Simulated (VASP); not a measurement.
Write the native input for VASP 6.6.1 that does the following.

```
Task                   : relaxation of cell and atoms
Functional             : PBE
Potentials or basis    : VASP PAW PBE potentials, release 64 (Ge_d)
Cutoff                 : 600 eV
k mesh                 : 19 × 19 × 11
Occupations            : fermi-dirac, width 0.1 eV
Spin                   : no spin polarisation
Target pressure        : 390 GPa
Dipole correction      : no
Further INCAR settings : ALGO = Normal; EDIFF = 1e-06; IBRION = 2; EDIFFG = -0.005; NSW = 32; ISIF = 3
```

The structure of Ge lies in POSCAR:

```
Ge
1.0
    2.2537837228      0.0000000000      0.0000000000
   -1.1268918614      1.9518339586      0.0000000000
    0.0000000000      0.0000000000      3.6966231987
Ge
2
Direct
    0.3333333333      0.6666666667      0.2500000000
    0.6666666667      0.3333333333      0.7500000000
```

This isn't the form of Ge at room conditions, which is diamond.

One way to write it, as run:

INCAR

```
  PREC = Accurate
  ENCUT = 600
  EDIFF = 1E-6
  ISMEAR = -1
  SIGMA = 0.1
  LREAL = F
  LASPH = T
  NELM = 60
  ALGO = Normal
  ISIF = 3
  LWAVE = F
  LCHARG = F
  GGA = PE
  IBRION = 2
  NSW = 32
  EDIFFG = -0.005
  PSTRESS = 3900.0
```

KPOINTS

```
regular mesh
0
Gamma
  19 19 11
```

Potentials or basis: VASP PAW PBE potentials, release 64 (Ge_d).

The run is started by

```console
$ cat potpaw_PBE.64/Ge_d/POTCAR > POTCAR
$ mpirun -np 1 vasp_std > vasp.out
```

Results of the run:

* Relaxed volume: 8.15 Å³/atom
* Relaxed cell: a = 2.255 Å, b = 2.255 Å, c = 3.699 Å, α = 90.00°, β = 90.00°, γ = 120.00°
* Space group after relaxing (to 0.1 Å): P6_3/mmc (No. 194)
* Energy change on relaxing (the run minimises the enthalpy): -38.2 meV/atom
* Ionic steps: 3
* Pressure after relaxing: 390.0 GPa
* Band gap on the k mesh: zero (bands 14 and 15 overlap by 19.40 eV)

Caveat: the cell is relaxed towards a set pressure, so the run minimises the enthalpy, not the energy.

It took 2.5 min on 1 thread of Oxide Virtual Turin-like Processor, with other jobs on the host, peak memory 0.15 GiB.
